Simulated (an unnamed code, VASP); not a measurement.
# Two plane-wave programs on Cu4O3

```xyz
7
Lattice="1.4736 0.8508 9.3920 -1.4736 0.8508 9.3920 0.0000 -1.7015 9.3920" Properties=species:S:1:pos:R:3 pbc="T T T"
Cu    0.0000    0.0000   24.3965
Cu    0.0000    0.0000    3.7795
Cu    0.0000    0.0000   20.0442
Cu    0.0000    0.0000    8.1319
O     0.0000    0.0000    0.0000
O     0.0000    0.0000   16.3006
O     0.0000    0.0000   11.8754
```

Alike in both runs: functional PBE; k mesh 6 × 6 × 6; occupations gaussian, width 0.1 eV; collinear spin.

The unnamed code relaxed the structure, and its values are those at the end. VASP's run is a single point on that final structure, the one shown.

|  | VASP | unnamed code |
| --- | --- | --- |
| version | VASP 6.6.1 | unnamed code |
| potentials or method | VASP PAW PBE potentials, release 64 (Cu, O), cutoff 520 eV | scalar-relativistic, plane waves, PAW |
| valence electrons in the cell | 62 | 94 |

The unnamed code gave:

```
gap on the k mesh at the Fermi level (eV)                     : none
pressure (GPa)                                                : -0.3
rms of the force components (eV/Å)                            : 0.002
net moment per atom (μB)                                      : 0.14
size of the moment on the site where the two differ most (μB) : 0.14
```

**Question.** What did VASP give for the same quantities?

**Answer.** gap on the k mesh at the Fermi level (eV): none; pressure (GPa): 0.0; rms of the force components (eV/Å): 0.009; net moment per atom (μB): 0.13; size of the moment on the site where the two differ most (μB): 0.13.

Site moments also hang on the region over which each program counts them. A gap of «none» marks a metal or a gap that the smearing closes. VASP's potentials hold 62 valence electrons a cell and the unnamed code's 94, so a difference there can come from the potentials and not from the codes.

The k mesh is coarse, so the values compare programs but aren't converged.

How long it took:

- unnamed code: 291 s of wall time on 1 thread (processor not recorded), started by `dft run input.yaml --threads 1 --pin off --max-ram 2560MiB --backend cpu --events-out ev --progress --plain --runs-dir out`.

Each time is that of a single run on a host shared with other jobs, which can slow it. The unnamed code's time covers its whole relaxation, of 6 steps. The unnamed code was a development build.
